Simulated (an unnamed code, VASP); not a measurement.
## One calculation of AgI, two programs

File POSCAR:

```
AgI
1.0
    0.0000000000      3.1927581514      3.1927581514
    3.1927581514      0.0000000000      3.1927581514
    3.1927581514      3.1927581514      0.0000000000
I Ag
1 1
Direct
    0.7500000000      0.7500000000      0.7500000000
    0.0000000000      0.0000000000      0.0000000000
```

The input INCAR.step1:

```
PREC     = Accurate       # precision mode
ENCUT    = 550            # plane-wave cutoff, eV
ISMEAR   = -1             # smearing method
SIGMA    = 0.05           # smearing width, eV
LREAL    = F              # projectors in reciprocal space
LASPH    = T              # aspherical terms in the spheres
NELM     = 120            # most SCF steps
NBANDS   = 16             # bands
GGA      = PE             # functional
ALGO     = Normal         # electronic algorithm
EDIFF    = 1E-5           # SCF threshold, eV
LWAVE    = T              # write WAVECAR
LCHARG   = F              # write CHGCAR
GGA_COMPAT= F
```

File INCAR.step2:

```
PREC     = Accurate       # precision mode
ENCUT    = 550            # plane-wave cutoff, eV
EDIFF    = 1E-6           # SCF threshold, eV
ISMEAR   = -1             # smearing method
SIGMA    = 0.05           # smearing width, eV
LREAL    = F              # projectors in reciprocal space
LASPH    = T              # aspherical terms in the spheres
NELM     = 120            # most SCF steps
ALGO     = Normal         # electronic algorithm
ISIF     = 2              # what is computed and relaxed
LWAVE    = F              # write WAVECAR
LCHARG   = T              # write CHGCAR
METAGGA  = R2SCAN         # meta-GGA
LMIXTAU  = T            
LELF     = T              # ELF
LVHAR    = T            
NBANDS   = 16             # bands
ISTART   = 1            
GGA_COMPAT= F
```

The input KPOINTS:

```
Automatic mesh
0
Gamma
  7 7 7
```

input.yaml

```yaml
crystal:
  lattice:
    - [0.0, 3.1927581514, 3.1927581514]
    - [3.1927581514, 0.0, 3.1927581514]
    - [3.1927581514, 3.1927581514, 0.0]
  atoms:
    - { symbol: I, position: [0.75, 0.75, 0.75] }
    - { symbol: Ag, position: [0.0, 0.0, 0.0] }
kpoints:
  mp_grid: { grid: [7, 7, 7] }
scf:
  occupations: { method: fermi_dirac, width: 0.05 }
hamiltonian:
  xc: r2scan
  pseudopotentials: { kind: all_electron, lapw: { basis_error: 0.001 } }
output:
  forces: true
  stress: true
  eigenvalues: true
```

Alike in both runs: task single point; functional r2SCAN; k mesh 7 × 7 × 7; occupations fermi-dirac, width 0.05 eV; no spin polarisation.

|  | VASP | unnamed code |
| --- | --- | --- |
| version | VASP 6.6.1 | unnamed code |
| potentials or method | VASP PAW PBE potentials, release 64 (I, Ag), cutoff 550 eV | all-electron LAPW, scalar-relativistic |

```csv
,VASP,unnamed code,unnamed code less VASP
gap on the k mesh at the Fermi level (eV),1.79,1.83,+0.035
least direct gap on the mesh (eV),1.79,1.83,+0.035
pressure (GPa),3.1,3.2,+0.13
```

VASP's potentials were made for PBE, not for r2SCAN. The unnamed code ran all-electron here, and VASP with PAW potentials.

Neither program's run includes spin-orbit coupling.

How long it took:

- unnamed code: 15 s of wall time on 1 thread of an Intel Xeon at 2.7 GHz, started by `dft run input.yaml --threads 1 --pin off --max-ram 3072MiB --backend cpu --events-out ev --progress --plain --runs-dir out`.

Each run was timed once on a host shared with other jobs, which can slow it. A run may also have computed things that aren't shown. The unnamed code was a development build. These times show the scale of the cost.
